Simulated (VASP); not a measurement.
# NaH13O7 in VASP: a series of runs

NaH13O7 is run at these levels: LDA; tasks: single point.

Program: VASP 6.6.1. These are calculated values, not measurements. Logs are shortened: lines on timing, memory, paths and dates and some standing lists are left out, and cuts for length are marked.

## (1) The cell of the first run

The cell holds a disordered packing, 21 atoms: a = 6.628 Å, b = 6.628 Å, c = 6.628 Å, α = 90.00°, β = 90.00°, γ = 90.00°.

## (2) Single point, LDA

Contents of INCAR:

```
PREC = Accurate
ENCUT = 520
EDIFF = 1E-6
ISMEAR = -1
SIGMA = 0.02
LREAL = False
LASPH = True
NELM = 120
ALGO = Normal
ISIF = 2
LWAVE = False
LCHARG = False
GGA = CA
NBANDS = 47
GGA_COMPAT = False
```

Contents of KPOINTS:

```
Automatic mesh
0
Gamma
  1 1 1
```

Contents of POSCAR:

```
NaH13O7
1.0
    6.6282230000      0.0000000000      0.0000000000
    0.0000000000      6.6282230000      0.0000000000
    0.0000000000      0.0000000000      6.6282230000
O H Na
7 13 1
Direct
    0.7895177938      0.2459935340      0.5872312986
    0.4281841453      0.4766737631      0.7461275820
    0.0531967618      0.5419401248      1.0226572039
    0.1620042054      0.6563448454      0.4683759131
    0.4969506910      0.1281188035     -0.0788144877
    0.1496630394     -0.0469809178      0.2033274982
    0.2703288649      0.8225130627      0.8734618615
    0.7295771431      0.3766167795      0.5457269618
    0.6967025702      0.1927515112      0.6933532562
    0.3883997264      0.6094091886      0.8276124687
    0.4684966091      0.3691185405      0.8357443616
    0.0988047626      0.6778890813      0.9842155281
   -0.0435863428      0.5076021130      1.1293675545
    0.3052703568      0.6368222674      0.4957739050
    0.1637844713      0.7755623189      0.3710044155
    0.6085944906      0.0649193607     -0.0044204910
    0.3924128684      0.0033644010     -0.1179350785
    0.2000687062     -0.0852566367      0.0740017347
    0.1303667665      0.0987896756      0.2011097092
    0.2028447142      0.8484627026      0.7449809700
    0.0732624717      0.4279729273      0.7064487722
```

Potentials or basis: VASP PAW LDA potentials, release 64 (O, H, Na_pv).

Launch:

```sh
$ cat potpaw_LDA.64/O/POTCAR potpaw_LDA.64/H/POTCAR potpaw_LDA.64/Na_pv/POTCAR > POTCAR
$ mpirun -np 1 vasp_gam > vasp.out
```

OUTCAR:

```text
PREC = Accurate
   ENCUT = 520
   EDIFF = 1E-6
   ISMEAR = -1
   LREAL = False
   LASPH = True
   NELM = 120
   ISIF = 2
   GGA = CA

 ion  position               nearest neighbor table
   1  0.790  0.246  0.587-   8 0.99   9 1.00  21 2.37
   2  0.428  0.477  0.746-  11 0.97  10 1.07
   3  0.053  0.542  0.023-  13 0.98  12 0.98  21 2.23
   4  0.162  0.656  0.468-  14 0.98  15 1.02  21 2.26
   5  0.497  0.128  0.921-  16 0.98  17 1.11
   6  0.150  0.953  0.203-  18 0.95  19 0.97
   7  0.270  0.823  0.873-  20 0.98
   8  0.730  0.377  0.546-   1 0.99
   9  0.697  0.193  0.693-   1 1.00
  10  0.388  0.609  0.828-   2 1.07
  11  0.468  0.369  0.836-   2 0.97
  12  0.099  0.678  0.984-   3 0.98
  13  0.956  0.508  0.129-   3 0.98
  14  0.305  0.637  0.496-   4 0.98
  15  0.164  0.776  0.371-   4 1.02
  16  0.609  0.065  0.996-   5 0.98
  17  0.392  0.003  0.882-   5 1.11
  18  0.200  0.915  0.074-   6 0.95
  19  0.130  0.099  0.201-   6 0.97
  20  0.203  0.848  0.745-   7 0.98
  21  0.073  0.428  0.706-   3 2.23   4 2.26   1 2.37

  LATTYP: Found a simple cubic cell.
 ALAT       =     6.6282230000

  Lattice vectors:

 A1 = (   6.6282230000,   0.0000000000,   0.0000000000)
 A2 = (   0.0000000000,   6.6282230000,   0.0000000000)
 A3 = (   0.0000000000,   0.0000000000,   6.6282230000)

Analysis of symmetry for initial positions (statically):
=====================================================================
 Subroutine PRICEL returns:
 Original cell was already a primitive cell.

 Routine SETGRP: Setting up the symmetry group for a
 simple cubic supercell.

 Subroutine GETGRP returns: Found  1 space group operations
 (whereof  1 operations were pure point group operations)
 out of a pool of 48 trial point group operations.

The static configuration has the point symmetry C_1 .

Analysis of symmetry for dynamics (positions and initial velocities):
=====================================================================
 Subroutine PRICEL returns:
 Original cell was already a primitive cell.

 Routine SETGRP: Setting up the symmetry group for a
 simple cubic supercell.

 Subroutine GETGRP returns: Found  1 space group operations
 (whereof  1 operations were pure point group operations)
 out of a pool of 48 trial point group operations.

The dynamic configuration has the point symmetry C_1 .

 Subroutine INISYM returns: Found  1 space group operations
 (whereof  1 operations are pure point group operations),
 and found     1 'primitive' translations
[... 113 lines left out ...]
   IBRION =     -1    ionic relax: 0-MD 1-quasi-New 2-CG
   NFREE  =      0    steps in history (QN), initial steepest desc. (CG)
   ISIF   =      2    stress and relaxation
   ISYM   =      2    0-nonsym 1-usesym 2-fastsym
   POTIM  = 0.5000    time-step for ionic-motion
   TEBEG  =    0.0;   TEEND  =   0.0 temperature during run
   PSTRESS=    0.0 pullay stress
   NELECT =      62.0000    total number of electrons
   NUPDOWN=      -1.0000    fix difference up-down
   EMIN   =  10.00;   EMAX   =-10.00  energy-range for DOS
   EFERMI =   0.00;   METHOD = LEGACY
   ISMEAR =    -1;   SIGMA  =   0.02  broadening in eV -4-tet -1-fermi 0-gaus
   EFERMI_NEDOS =   21; number of points for ismear=-14 and -15
   IALGO  =     38    algorithm
   IMIX   =      4    mixing-type and parameters
     AMIX     =   0.40;   BMIX     =  1.00
     AMIX_MAG =   1.60;   BMIX_MAG =  1.00
  volume/ion in A,a.u.               =      13.87        93.58
  Fermi-wavevector in a.u.,A,eV,Ry     =   0.977556  1.847313 13.001940  0.955616
  Thomas-Fermi vector in A             =   2.108263
   LORBIT       =      0    0 simple, 1 ext, 2 COOP (PROOUT), +10 PAW based schemes
   GGA     = CA    functional components
   LHFCALC =     F    Hartree Fock is set to
   AEXX    =    0.0000 exact exchange contribution
   IVDW    =     0    specifies the selected vdW correction
   LEPSILON=     F    determine dielectric tensor
   LRPA    =     F    only Hartree local field effects (RPA)
 non-spin polarized calculation
  energy-cutoff  :      520.00
  volume of cell :      291.20
 maximum number of plane-waves:      3905
 NGX is ok and might be reduce to    50

 number of electron      61.9999998 magnetization

 Free energy of the ion-electron system (eV)
  ---------------------------------------------------
  ext. energy  EPLUGINS =         0.00000000
  ---------------------------------------------------
  free energy    TOTEN  =      -106.98614719 eV

  energy without entropy =     -106.98614719  energy(sigma->0) =     -106.98614719

 E-fermi :  -3.7360     XC(G=0):  -6.1467

 val. band max:       -4.2129241606   @ k =   0.0000   0.0000   0.0000
 cond. band min:      -0.1664343403   @ k =   0.0000   0.0000   0.0000
 fundamental gap:      4.0464898203
 Fermi energy:        -3.7359638775

 k-point     1 :       0.0000    0.0000    0.0000
  band No.  band energies     occupation
      1     -24.8459      2.00000
      2     -24.8093      2.00000
      3     -24.8036      2.00000
      4     -22.7998      2.00000
      5     -22.5750      2.00000
      6     -22.0948      2.00000
[... 35 lines left out ...]
     42       5.7609      0.00000
     43       5.9695      0.00000
 [bands above 43 left out]

------------------------ aborting loop because EDIFF is reached ----------------------------------------

  FORCE on cell =-STRESS in cart. coord.  units (eV):
  Direction    XX          YY          ZZ          XY          YZ          ZX
  --------------------------------------------------------------------------------------
  -------------------------------------------------------------------------------------
  Total       -2.3104008     -2.7783739      1.5895712     -1.6651401      1.1448188      0.1528341
  in kB      -12.7117862    -15.2865659      8.7457936     -9.1615725      6.2987738      0.8408906
  external PRESSURE =      -6.4175195 kB  Pullay stress =       0.0000000 kB

 VOLUME and BASIS-vectors are now :
 -----------------------------------------------------------------------------
  energy-cutoff  :      520.00
  volume of cell :      291.20
      direct lattice vectors                 reciprocal lattice vectors
     6.628223000  0.000000000  0.000000000     0.150869999  0.000000000  0.000000000
     0.000000000  6.628223000  0.000000000     0.000000000  0.150869999  0.000000000
     0.000000000  0.000000000  6.628223000     0.000000000  0.000000000  0.150869999

 POSITION                                       TOTAL-FORCE (eV/Angst)
 -----------------------------------------------------------------------------------
      5.23310      1.63050      3.89230         0.133083      0.616735      0.180241
      2.83810      3.15950      4.94550        -0.803914      2.451424     -0.405937
      0.35260      3.59210      0.15018        -0.675657     -2.325829     -0.198645
      1.07380      4.35040      3.10450         0.044786      0.727001     -0.203139
      3.29390      0.84920      6.10582         0.071997     -0.686495     -0.573336
      0.99200      6.31682      1.34770        -1.136939      0.861736      2.787179
[... 13 lines left out ...]
      1.34450      5.62380      4.93790        -0.137247     -0.272915     -0.309520
      0.48560      2.83670      4.68250         0.151342     -0.102565     -0.075404
 -----------------------------------------------------------------------------------
    total drift:                               -0.000380     -0.001572     -0.000343

  FREE ENERGIE OF THE ION-ELECTRON SYSTEM (eV)
  ---------------------------------------------------
  free  energy   TOTEN  =      -106.9861471914 eV

  energy  without entropy=     -106.9861471913  energy(sigma->0) =     -106.98614719
```

OSZICAR:

```text
N       E                     dE             d eps       ncg     rms          rms(c)
DAV:   1     0.638094720192E+03    0.63809E+03   -0.31030E+04    94   0.122E+03
DAV:   2    -0.355954013785E+02   -0.67369E+03   -0.63443E+03   118   0.320E+02
DAV:   3    -0.117886930615E+03   -0.82292E+02   -0.81640E+02   117   0.129E+02
DAV:   4    -0.120006422427E+03   -0.21195E+01   -0.21108E+01   116   0.242E+01
DAV:   5    -0.120056343725E+03   -0.49921E-01   -0.49823E-01   116   0.350E+00    0.202E+01
DAV:   6    -0.107807485400E+03    0.12249E+02   -0.39750E+01   124   0.331E+01    0.715E+00
DAV:   7    -0.107334043329E+03    0.47344E+00   -0.21290E+00   108   0.630E+00    0.459E+00
DAV:   8    -0.106982287592E+03    0.35176E+00   -0.55505E-01   116   0.401E+00    0.879E-01
DAV:   9    -0.106970698631E+03    0.11589E-01   -0.79335E-02   116   0.134E+00    0.391E-01
DAV:  10    -0.106981924255E+03   -0.11226E-01   -0.13849E-02   108   0.552E-01    0.176E-01
DAV:  11    -0.106984329102E+03   -0.24048E-02   -0.13002E-03   132   0.281E-01    0.103E-01
DAV:  12    -0.106985615919E+03   -0.12868E-02   -0.17305E-03   108   0.230E-01    0.484E-02
DAV:  13    -0.106985978123E+03   -0.36220E-03   -0.26608E-04   108   0.940E-02    0.222E-02
DAV:  14    -0.106986124700E+03   -0.14658E-03   -0.70712E-05   108   0.402E-02    0.146E-02
DAV:  15    -0.106986139347E+03   -0.14647E-04   -0.42862E-05   116   0.375E-02    0.936E-03
DAV:  16    -0.106986146505E+03   -0.71584E-05   -0.81883E-06   108   0.158E-02    0.410E-03
DAV:  17    -0.106986147191E+03   -0.68619E-06   -0.13031E-06    92   0.592E-03
   1 F= -.10698615E+03 E0= -.10698615E+03  d E =-.442563E-10
```

Run time: 23 s. Hardware: 1 thread of Intel Xeon (Emerald Rapids), shared host; peak memory 0.25 GiB.

Results:

* Free energy: -106.9861 eV
* Pressure: -0.6 GPa
* Largest force: 3.131 eV/Å

Forces on the atoms (eV/Å):
```
O    0.133  0.617  0.180
O   -0.804  2.451 -0.406
O   -0.676 -2.326 -0.199
O    0.045  0.727 -0.203
O    0.072 -0.686 -0.573
O   -1.137  0.862  2.787
O    0.203  0.267 -0.296
H   -0.282 -0.639  0.338
H   -0.147  0.160 -0.189
H    0.320 -1.040 -0.817
H    0.244 -1.122  0.935
H    0.206  0.955  0.471
H    0.521  1.160 -0.326
H    0.305 -0.461  0.297
H   -0.494 -0.148  0.048
H   -0.452  0.116 -0.052
H    0.906  0.264  0.583
H    0.899 -0.691 -2.412
H    0.124 -0.089  0.218
H   -0.137 -0.273 -0.310
Na   0.151 -0.103 -0.075
```

Stress tensor (GPa, compression positive):
```
-1.27 -0.92  0.08
-0.92 -1.53  0.63
 0.08  0.63  0.87
```

Levels at points of the mesh, in eV from the Fermi level:
```
           k point  band 29  band 30  band 31  band 32  band 33  band 34
(0.00, 0.00, 0.00)    -0.73    -0.57    -0.48     3.57     6.45     6.69
```

Caveat: the k points lie up to 0.95 Å⁻¹ apart, too coarse for converged energies, forces and pressures.

## (3) Single point, LDA

Contents of INCAR:

```
  PREC = Accurate
  ENCUT = 520
  EDIFF = 1E-6
  ISMEAR = -1
  SIGMA = 0.02
  LREAL = False
  LASPH = True
  NELM = 120
  ALGO = Normal
  ISIF = 2
  LWAVE = False
  LCHARG = True
  GGA = CA
  LELF = True
  LVHAR = True
  NBANDS = 47
  GGA_COMPAT = False
```

Contents of KPOINTS:

```
regular mesh
0
Gamma
  1 1 1
```

Contents of POSCAR:

```
NaH13O7
1.0
    6.6282230000      0.0000000000      0.0000000000
    0.0000000000      6.6282230000      0.0000000000
    0.0000000000      0.0000000000      6.6282230000
O H Na
7 13 1
Direct
    0.7582726170      0.2389931660      0.6155646845
    0.4095969614      0.4042712504      0.7419937440
    0.0370234979      0.5357997159      1.0033760180
    0.1751600693      0.7115180041      0.5025328810
    0.5024272720      0.0781959207     -0.0249237239
    0.1531028754     -0.0545395048      0.1932493822
    0.2910131418      0.7911170158      0.8720738575
    0.6292787675      0.3208250537      0.6451502914
    0.7552250430      0.1411841454      0.7284456181
    0.4068662144      0.5496797558      0.8160860007
    0.4257249643      0.2984812068      0.8538336746
    0.1621701623      0.6258389315      0.9892093250
    0.0091427220      0.5093069440      1.1476831724
    0.3168269987      0.6594225934      0.5135614779
    0.1683407453      0.8059173628      0.3785328285
    0.4208669503      0.0971150186      0.0941730536
    0.4310054143     -0.0264625979     -0.0978995426
    0.1878934972     -0.1104217526      0.0518992798
    0.0153736529     -0.0089918520      0.1846950533
    0.2143711821      0.8031866158      0.7398212160
    0.0292536929      0.4219381273      0.6984224882
```

Potentials or basis: VASP PAW LDA potentials, release 64 (O, H, Na_pv).

Launch:

```sh
$ cat potpaw_LDA.64/O/POTCAR potpaw_LDA.64/H/POTCAR potpaw_LDA.64/Na_pv/POTCAR > POTCAR
$ mpirun -np 1 vasp_gam > vasp.out
```

Run time: 21 s. Hardware: 1 thread of Intel Xeon (Emerald Rapids), shared host; peak memory 0.25 GiB.

The run converged. Its results:

| Property | Result |
| --- | --- |
| Free energy | -107.3872 eV |
| Pressure | -1.2 GPa |
| Largest force | 3.161 eV/Å |

Forces in eV/Å, atoms in the order of the input:
```
O   -0.463  0.205  0.681
O    0.039  1.648  1.296
O   -0.124 -0.452  1.001
O    0.712 -0.584 -0.111
O    1.708  2.651  0.209
O    0.311  0.205  0.451
O   -0.441 -0.475 -0.443
H    0.363 -0.347 -0.124
H   -0.192  0.165 -0.338
H   -0.274 -1.424 -0.927
H    0.190  0.034 -0.423
H   -0.263  0.260 -0.312
H    0.215  0.224 -0.759
H   -1.022  0.332 -0.221
H    0.105 -0.161  0.011
H   -0.372 -0.067  0.780
H   -1.128 -2.033 -0.848
H    0.474 -0.462 -0.477
H   -0.654  0.280  0.080
H    0.489 -0.196  0.729
Na   0.326  0.198 -0.255
```

Stress tensor (GPa, compression positive):
```
-1.07  1.53  0.35
 1.53 -1.47  1.08
 0.35  1.08 -0.97
```

Levels at points of the mesh, in eV from the Fermi level:
```csv
k point,band 27,band 28,band 29,band 30,band 31,band 32,band 33,band 34,band 35,band 36
"(0.00, 0.00, 0.00)",-1.66,-1.39,-1.31,-0.75,-0.56,3.21,6.17,6.37,6.72,6.85
```

Caveat: the k points lie up to 0.95 Å⁻¹ apart, too coarse for converged energies, forces and pressures.
